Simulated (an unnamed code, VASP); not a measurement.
**Br: VASP beside the unnamed code**

The input INCAR:

```
ALGO = Normal ; EDIFF = 1E-6
EDIFFG = -0.005 ; ENCUT = 600
GGA = PE ; IBRION = 2
ISIF = 3 ; ISMEAR = -1
LASPH = True ; LCHARG = False
LREAL = False ; LWAVE = False
NELM = 80 ; NSW = 60
PREC = Accurate ; SIGMA = 0.08
```

File KPOINTS:

```
k-points
0
Gamma
  11 11 11
```

The input POSCAR:

```
Br
1.0
    0.0000000000      3.2316520351      3.2316520351
    3.2316520351      0.0000000000      3.2316520351
    3.2316520351      3.2316520351      0.0000000000
Br
2
Direct
   -0.1250000000     -0.1250000000     -0.1250000000
    0.1250000000      0.1250000000      0.1250000000
```

Input for the unnamed code:

```yaml
crystal:
  lattice:
    - [0.0, 3.2316520351, 3.2316520351]
    - [3.2316520351, 0.0, 3.2316520351]
    - [3.2316520351, 3.2316520351, 0.0]
  atoms:
    - { symbol: Br, position: [-0.125, -0.125, -0.125] }
    - { symbol: Br, position: [0.125, 0.125, 0.125] }
kpoints:
  mp_grid: { grid: [11, 11, 11] }
scf:
  occupations: { method: fermi_dirac, width: 0.08 }
hamiltonian:
  xc: pbe
  pseudopotentials: { kind: paw }
output:
  forces: true
  stress: true
relax:
  f_tol: 0.005
  max_steps: 40
  cell: {}
```

Alike in both runs: task relaxation of cell and atoms; functional PBE; k mesh 11 × 11 × 11; occupations fermi-dirac, width 0.08 eV; no spin polarisation.

```csv
,VASP,unnamed code
version,VASP 6.6.1,unnamed code
potentials or method,"VASP PAW PBE potentials, release 64 (Br)","PAW with the unnamed code's default frozen-core files, scalar-relativistic"
plane-wave cutoff (eV),600,420
valence electrons in the cell,14,14
```

|  | VASP | unnamed code | unnamed code less VASP |
| --- | --- | --- | --- |
| relaxed volume (Å³/atom) | 43.24 | 43.12 | -0.118 |
| relaxed length of the cell vector where the two differ most in proportion (Å) | 4.964 | 4.959 | -0.0045 |

Noted on VASP's run: the volume moved by over 15 %.

Cost of the runs:

|  | VASP | unnamed code |
| --- | --- | --- |
| wall time | not given | 5.7 s |
| run on | 1 core | 1 thread |
| processor | Intel Xeon 6975P-C (Granite Rapids) | Intel Xeon 6975P-C (Granite Rapids) |
| launch command | `mpirun -np 1 vasp_std > vasp.out` | `dft run input.yaml --threads 1 --pin off --max-ram 2048MiB --backend cpu --events-out ev --progress --plain --runs-dir out` |

Each time is that of a single run on a host shared with other jobs, which can slow it. The unnamed code's time covers its whole relaxation, of 6 steps. The unnamed code was a development build. These times show the scale of the cost.
